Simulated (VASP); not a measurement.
# LiTe64Mo32 (a cell with a defect) in VASP: notebook, part 2 of 2

VASP 6.6.1.

### 3 Single point, PBE

INCAR reads:

```
PREC = Accurate
ENCUT = 520
EDIFF = 1E-7
ISMEAR = -1
SIGMA = 0.01
LREAL = Auto
LASPH = True
NELM = 100
ALGO = Normal
ISIF = 2
LWAVE = False
LCHARG = False
GGA = PE
NELECT = 834.0
NBANDS = 472
LUSENCCL = False
```

KPOINTS reads:

```
Automatic mesh
0
Gamma
  1 1 1
  0.25 0.25 0.25
```

POSCAR reads:

```
LiTe64Mo32
1.0
   13.8921591300      0.0000000000      0.0000000000
   -6.9460795700     12.0309627200      0.0000000000
    0.0000000000      0.0000000000     13.7729284500
Te Mo Li
64 32 1
Direct
    0.0802397099      0.1654014767      0.6134636530
    0.1698331491      0.0860705850      0.1198816218
    0.1666206346      0.0834751984      0.3861677652
    0.0827001386      0.1665116954      0.8805254485
    0.0797312095      0.4166934199      0.6147584394
    0.1698458508      0.3351936245      0.1199513238
    0.1665652374      0.3344684955      0.3861792370
    0.0810237682      0.4159615582      0.8813450999
    0.0806021953      0.6655235484      0.6168924808
    0.1686418188      0.5847990858      0.1184416231
    0.1679309780      0.5849117950      0.3830221742
    0.0820977080      0.6662901537      0.8810702128
    0.0798131544      0.9136188230      0.6146732723
    0.1687732337      0.8352821993      0.1182240949
    0.1680238122      0.8344428649      0.3831452417
    0.0811098273      0.9155440222      0.8812143361
    0.3315261786      0.1643753743      0.6153039298
    0.4181622909      0.0853881791      0.1193141318
    0.4191435834      0.0831662456      0.3863378815
    0.3309186919      0.1575815705      0.8725521986
    0.3315114969      0.4177355642      0.6155781634
    0.4249581628      0.3383193926      0.1335434949
    0.4202889156      0.3358420348      0.3854234065
    0.3308845668      0.4235448250      0.8724743647
    0.3309361683      0.6673577324      0.6136210633
    0.4181770378      0.5842171706      0.1193099206
    0.4191498966      0.5873367880      0.3863969830
    0.3321032425      0.6678495468      0.8812698798
    0.3309386251      0.9139857928      0.6135077250
    0.4178838908      0.8346470049      0.1178680341
    0.4185817667      0.8349618591      0.3837619588
    0.3321105811      0.9146815809      0.8810928659
    0.5841760600      0.1667645430      0.6146900444
    0.6679813067      0.0852952522      0.1185686113
    0.6688282229      0.0844560010      0.3829587164
    0.5818572778      0.1651318391      0.8814798570
    0.5813161367      0.4158720392      0.6157907544
    0.6692570139      0.3352466543      0.1189985852
    0.6710706185      0.3341762495      0.3866769525
    0.5795794950      0.4149197463      0.8819700214
    0.5840399168      0.6677043381      0.6145753266
    0.6692059393      0.5853142565      0.1188902568
    0.6710040654      0.5881294926      0.3867747530
    0.5818412519      0.6670738815      0.8818698975
    0.5826130886      0.9164559193      0.6161900159
    0.6678996923      0.8339493882      0.1185339055
    0.6687699597      0.8355600656      0.3829631454
    0.5815514717      0.9159625257      0.8809358913
    0.8321050098      0.1662932590      0.6162786680
    0.9195389292      0.0855091171      0.1182129135
    0.9175687790      0.0844714612      0.3832426066
    0.8319344613      0.1659082524      0.8818341752
    0.8309473371      0.4161217283      0.6169242824
    0.9188123078      0.3352706757      0.1176793306
    0.9185265956      0.3345886854      0.3837270352
    0.8304932411      0.4152783211      0.8822992905
    0.8308902392      0.6651973068      0.6171837043
    0.9180359283      0.5846698360      0.1182173425
    0.9187117038      0.5849803681      0.3832827579
    0.8305005938      0.6655981060      0.8820408125
    0.8320362176      0.9163869307      0.6164056563
    0.9188406590      0.8348615347      0.1178806676
    0.9186063366      0.8352631650      0.3833979113
    0.8319170644      0.9165091154      0.8817214178
    0.0857681320      0.1685797760      0.2523529410
    0.1615707556      0.0801765430      0.7458169871
    0.0848681547      0.4176194472      0.2510528543
    0.1612463315      0.3316900811      0.7459200879
    0.0848825589      0.6682835935      0.2503373202
    0.1657721823      0.5825269484      0.7483488379
    0.0852833799      0.9188297111      0.2510015218
    0.1657332633      0.8335491709      0.7482580801
    0.3339408381      0.1643730469      0.2555783262
    0.4176114579      0.0791865142      0.7456761311
    0.3339305864      0.4211015459      0.2556247216
    0.4150203357      0.3325141215      0.7471509082
    0.3356699114      0.6685756732      0.2512676961
    0.4178878291      0.5891035626      0.7459147150
    0.3355967817      0.9184993967      0.2512748841
    0.4143182767      0.8323419524      0.7476460825
    0.5846758996      0.1689581331      0.2520663643
    0.6657984895      0.0832212703      0.7488364611
    0.5933418995      0.4223982834      0.2557133737
    0.6638189765      0.3321775732      0.7491741526
    0.5847111993      0.6670806141      0.2520596845
    0.6633685330      0.5818748809      0.7492248317
    0.5842904110      0.9177982059      0.2504313453
    0.6655464969      0.8325642954      0.7488732725
    0.8356990464      0.1688909730      0.2503365216
    0.9160155921      0.0833107893      0.7487442513
    0.8351965038      0.4175107277      0.2511632884
    0.9145165462      0.3328347110      0.7491532420
    0.8349434062      0.6687237910      0.2511799878
    0.9140270574      0.5820007229      0.7498635484
    0.8355436957      0.9183141247      0.2503094395
    0.9146737671      0.8323151882      0.7490794741
    0.3058973139      0.2779074358     -0.0100303287
```

Potentials or basis: VASP PAW PBE potentials, release 64 (Te, Mo_sv, Li_sv).

Started as:

```
$ cat potpaw_PBE.64/Te/POTCAR potpaw_PBE.64/Mo_sv/POTCAR potpaw_PBE.64/Li_sv/POTCAR > POTCAR
$ mpirun -np 1 vasp_std > vasp.out
```

Wall time 15 min (1 × NVIDIA H100 80GB with 1 thread of AMD EPYC 7R13 (Zen 3), shared host); peak memory 5.1 GiB.

Results (log left out):

- Free energy: -584.0988 eV
- Largest force: 0.647 eV/Å

Forces on the atoms (eV/Å):
```
Te   0.014  0.002 -0.006
Te  -0.004 -0.001 -0.008
Te   0.006  0.004  0.010
Te   0.010  0.008  0.014
Te   0.014 -0.003 -0.015
Te  -0.006  0.000 -0.010
Te   0.001  0.008  0.001
Te   0.015  0.002  0.017
Te   0.014 -0.005 -0.009
Te   0.000  0.005 -0.026
Te   0.001  0.005  0.013
Te   0.010 -0.001  0.017
Te   0.006  0.011 -0.012
Te  -0.002  0.000 -0.016
Te   0.000  0.003  0.012
Te   0.010  0.015  0.021
Te   0.014  0.001 -0.025
Te   0.003  0.001 -0.020
Te  -0.008  0.006  0.010
Te   0.038  0.048  0.007
Te   0.010  0.001 -0.014
Te   0.033  0.010 -0.057
Te   0.004  0.002  0.011
Te   0.061  0.004  0.010
Te   0.008 -0.003 -0.011
Te  -0.001  0.003 -0.021
Te   0.001 -0.002  0.006
Te   0.009  0.002  0.015
Te   0.004  0.002 -0.006
Te  -0.003  0.001 -0.020
Te  -0.004  0.000  0.007
Te   0.004  0.009  0.022
Te   0.007 -0.002 -0.018
Te  -0.007  0.004 -0.017
Te  -0.006  0.005  0.009
Te   0.010  0.004  0.017
Te   0.022  0.007 -0.028
Te   0.006 -0.001 -0.017
Te  -0.007  0.005  0.011
Te   0.011  0.006  0.001
Te   0.001  0.009 -0.016
Te   0.002  0.007 -0.015
Te  -0.005 -0.002  0.008
Te   0.015  0.008  0.011
Te   0.002  0.000 -0.009
Te  -0.001  0.001 -0.021
Te  -0.002  0.003  0.014
Te   0.008  0.000  0.020
Te   0.009 -0.002 -0.007
Te  -0.006 -0.005 -0.018
Te  -0.001  0.004  0.015
Te   0.009  0.001  0.017
Te   0.018  0.004 -0.015
Te  -0.005 -0.001 -0.017
Te   0.001  0.005  0.008
Te   0.012  0.008  0.013
Te   0.008  0.011 -0.020
Te  -0.004  0.002 -0.020
Te  -0.001  0.004  0.012
Te   0.010  0.003  0.014
Te   0.005 -0.003 -0.016
Te  -0.004  0.000 -0.017
Te  -0.004  0.003  0.019
Te   0.006  0.001  0.020
Mo  -0.001 -0.009 -0.002
Mo   0.015  0.006  0.012
Mo   0.013  0.004 -0.002
Mo   0.032  0.028  0.008
Mo   0.008 -0.011  0.001
Mo  -0.013  0.011  0.004
Mo   0.002 -0.020 -0.004
Mo  -0.006  0.009  0.002
Mo   0.009  0.024 -0.014
Mo  -0.001  0.021  0.012
Mo   0.031 -0.018 -0.013
Mo   0.009  0.027 -0.021
Mo   0.002 -0.016  0.003
Mo   0.004 -0.021  0.001
Mo  -0.002 -0.005 -0.004
Mo   0.004  0.008  0.004
Mo   0.015 -0.009 -0.005
Mo  -0.006  0.009 -0.002
Mo  -0.016 -0.017 -0.018
Mo  -0.006  0.004 -0.008
Mo   0.005 -0.003 -0.003
Mo   0.018  0.016 -0.006
Mo   0.013  0.001 -0.001
Mo   0.005  0.021  0.003
Mo   0.004 -0.013  0.000
Mo  -0.005 -0.002  0.006
Mo   0.000 -0.001  0.000
Mo   0.011  0.002  0.000
Mo   0.014  0.008 -0.007
Mo   0.000  0.023 -0.003
Mo   0.013 -0.009 -0.002
Mo   0.000  0.008  0.006
Li  -0.539 -0.301  0.194
```

Levels at points of the mesh, in eV from the Fermi level:
| k point | band 415 | band 416 | band 417 | band 418 | band 419 | band 420 |
| --- | --- | --- | --- | --- | --- | --- |
| (0.25, 0.25, 0.25) | -0.55 | -0.49 | -0.40 | 0.37 | 0.56 | 0.58 |

Caveat: the cell carries a net charge on a neutralising background, which shifts energy and pressure; the cell is charged against a uniform background, so pressure and absolute levels hang on convention; spin-orbit coupling is left out, which moves the levels of the heavy elements.
